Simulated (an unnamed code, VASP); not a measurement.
CoCl3: VASP beside the unnamed code

File INCAR:

```
SYSTEM = CoCl3
PREC     = Accurate       ! precision mode
ENCUT    = 520            ! plane-wave cutoff, eV
EDIFF    = 1E-6           ! SCF threshold, eV
ISMEAR   = 0              ! smearing method
SIGMA    = 0.05           ! smearing width, eV
LREAL    = .FALSE.        ! projectors in reciprocal space
LASPH    = .TRUE.         ! aspherical terms in the spheres
NELM     = 150            ! most SCF steps
ALGO     = Normal         ! electronic algorithm
ISIF     = 2              ! what is computed and relaxed
LWAVE    = .FALSE.        ! write WAVECAR
LCHARG   = .TRUE.         ! write CHGCAR
ISPIN    = 2              ! spin polarisation
MAGMOM   = 2.78 -0.15 -0.15 -0.15 ! initial moments
LORBIT   = 11             ! projections on sites
LMAXMIX  = 4              ! l up to which the mixer works
LDAU     = .TRUE.         ! DFT+U
LDAUTYPE = 2            
LDAUL    = 2 -1           ! shell
LDAUU    = 3.3 0          ! U, eV
LDAUJ    = 0 0          
LDAUPRINT= 1            
GGA      = PE             ! functional
LELF     = .TRUE.         ! ELF
LVHAR    = .TRUE.       
NBANDS   = 27             ! bands
```

File KPOINTS:

```
Automatic mesh
0
G
  6 6 6
  0 0 0
```

Contents of POSCAR:

```
CoCl3
1.0
    4.8880090352      0.0000000000      0.0000000000
    0.0000000000      4.8880090352      0.0000000000
    0.0000000000      0.0000000000      4.8880090352
Co Cl
1 3
Direct
    0.0000000000      0.0000000000      0.0000000000
    0.5000000000      0.0000000000      0.0000000000
    0.0000000000      0.0000000000      0.5000000000
    0.0000000000      0.5000000000      0.0000000000
```

Input for the unnamed code:

```yaml
crystal:
  lattice:
    - [4.8880090352, 0.0, 0.0]
    - [0.0, 4.8880090352, 0.0]
    - [0.0, 0.0, 4.8880090352]
  atoms:
    - { symbol: Co, position: [0.0, 0.0, 0.0], spin: 2.74 }
    - { symbol: Cl, position: [0.5, 0.0, 0.0] }
    - { symbol: Cl, position: [0.0, 0.0, 0.5] }
    - { symbol: Cl, position: [0.0, 0.5, 0.0] }
basis:
  ecutwfc: 420
  ecutrho_ratio: 4
kpoints:
  mp_grid: { grid: [6, 6, 6] }
hamiltonian:
  xc: pbe
  hubbard:
    sites:
      - { species: Co, l: d, u_eff: 3.3, starting_ns: start.occupation_matrices }
    ns_hold: { iters: 6 }
scf:
  occupations: { method: gaussian, width: 0.05 }
  lower_state_search: "off"
output:
  forces: true
  stress: true
  eigenvalues: true
  populations: true
  hubbard: { sites: [{ species: Co, l: d }] }
magnetization:
  spin_polarized: true
```

Alike in both runs: task single point; functional PBE; k mesh 6 × 6 × 6; occupations gaussian, width 0.05 eV; collinear spin; Hubbard terms Co d U = 3.3 eV.

|  | VASP | unnamed code |
| --- | --- | --- |
| version | VASP 6.6.1 | unnamed code |
| potentials or method | VASP PAW PBE potentials, release 64 (Co, Cl) | scalar-relativistic, plane waves, PAW |
| plane-wave cutoff (eV) | 520 | 420 |
| valence electrons in the cell | 30 | 38 |

The unnamed code gave:

* gap on the k mesh at the Fermi level (eV): none
* pressure (GPa): -1.8
* net moment per atom (μB): 0.53
* size of the moment on the site where the two differ most (μB): 2.53

Q: Which values does VASP return?

A: gap on the k mesh at the Fermi level (eV): none; pressure (GPa): -2.3; net moment per atom (μB): 0.96; size of the moment on the site where the two differ most (μB): 2.74.

The net moments are unlike, so the other rows may belong to different states. Site moments also hang on the region over which each program counts them. The programs project onto different local orbitals, so the same U acts differently, and such runs can settle in different states. A gap of «none» marks a metal or a gap that the smearing closes. VASP's potentials hold 30 valence electrons a cell and the unnamed code's 38, so a difference there can come from the potentials and not from the codes. The unnamed code's warnings: filled band counts differ across k points, symmetry narrowed by occupation matrices.

Cost of the runs:

|  | VASP | unnamed code |
| --- | --- | --- |
| wall time | not given | 14 s |
| run on | 1 core | 2 threads |
| processor | AMD EPYC 9R45 (Zen 5) | Arm Neoverse V2 |
| launch command | `mpirun -np 1 vasp_std > vasp.out` | `dft run input.yaml --threads 2 --pin off --max-ram 2662MiB --backend cpu --events-out ev --progress --plain --runs-dir out` |

Each run was timed once on a host shared with other jobs, which can slow it. A time includes anything else that the run computed. The unnamed code was a development build. These times show the scale of the cost.
